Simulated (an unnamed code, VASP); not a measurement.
Two plane-wave programs on GaP

INCAR

```
SYSTEM = GaP
ALGO = Normal
EDIFF = 1E-7
ENCUT = 520
GGA = PE
ISIF = 2
ISMEAR = 0
LASPH = .True.
LCHARG = .False.
LREAL = .False.
LWAVE = .False.
NBANDS = 26
NELM = 100
PREC = Accurate
SIGMA = 0.05
```

Contents of KPOINTS:

```
k-points
0
Gamma
  9 9 9
  0 0 0
```

The input POSCAR:

```
GaP
1.0
    1.8568215917      1.0720364458      6.6667322430
   -1.8568215917      1.0720364458      6.6667322430
    0.0000000000     -2.1440728917      6.6667322430
Ga P
2 2
Direct
    0.4355841032      0.4355841032      0.4355841032
    0.5644158968      0.5644158968      0.5644158968
    0.0575077006      0.0575077006      0.0575077006
    0.9424922994      0.9424922994      0.9424922994
```

Input for the unnamed code:

```yaml
crystal:
  lattice:
    - [1.8568215917, 1.0720364458, 6.666732243]
    - [-1.8568215917, 1.0720364458, 6.666732243]
    - [0.0, -2.1440728917, 6.666732243]
  atoms:
    - { symbol: Ga, position: [0.4355841032, 0.4355841032, 0.4355841032] }
    - { symbol: Ga, position: [0.5644158968, 0.5644158968, 0.5644158968] }
    - { symbol: P, position: [0.0575077006, 0.0575077006, 0.0575077006] }
    - { symbol: P, position: [0.9424922994, 0.9424922994, 0.9424922994] }
basis:
  ecutwfc: 420
kpoints:
  mp_grid: { grid: [9, 9, 9] }
hamiltonian:
  xc: pbe
  pseudopotentials: { kind: paw, paw: { folder: soft_1 } }
scf:
  occupations: { method: gaussian, width: 0.05 }
output:
  forces: true
  stress: true
  eigenvalues: true
```

Alike in both runs: task single point; functional PBE; k mesh 9 × 9 × 9; occupations gaussian, width 0.05 eV; no spin polarisation.

|  | VASP | unnamed code |
| --- | --- | --- |
| version | VASP 6.6.1 | unnamed code |
| potentials or method | VASP PAW PBE potentials, release 64 (Ga_d, P) | scalar-relativistic, plane waves, PAW |
| plane-wave cutoff (eV) | 520 | 420 |
| valence electrons in the cell | 36 | 36 |

|  | VASP | unnamed code | unnamed code less VASP |
| --- | --- | --- | --- |
| gap on the k mesh at the Fermi level (eV) | 0.56 | 0.55 | -0.004 |
| least direct gap on the mesh (eV) | 0.71 | 0.71 | -0.005 |
| pressure (GPa) | 4.5 | 4.6 | +0.09 |
| traceless stress, the component that is largest in VASP (GPa) | -10.11 | -10.08 | +0.032 |
| rms of the force components (eV/Å) | 0.396 | 0.389 | -0.0064 |

Atom by atom the forces differ by 0.010 eV/Å (rms over components).

How long it took:

- unnamed code: 9.9 s of wall time on 1 thread of an Intel Xeon Platinum 8259CL (Skylake/Cascade Lake), started by `dft run input.yaml --threads 1 --pin off --max-ram 2048MiB --backend cpu --events-out ev --progress --plain --runs-dir out`.

Each run was timed once on a host shared with other jobs, which can slow it. A run may also have computed things that aren't shown. The unnamed code was a development build. These times show the scale of the cost.
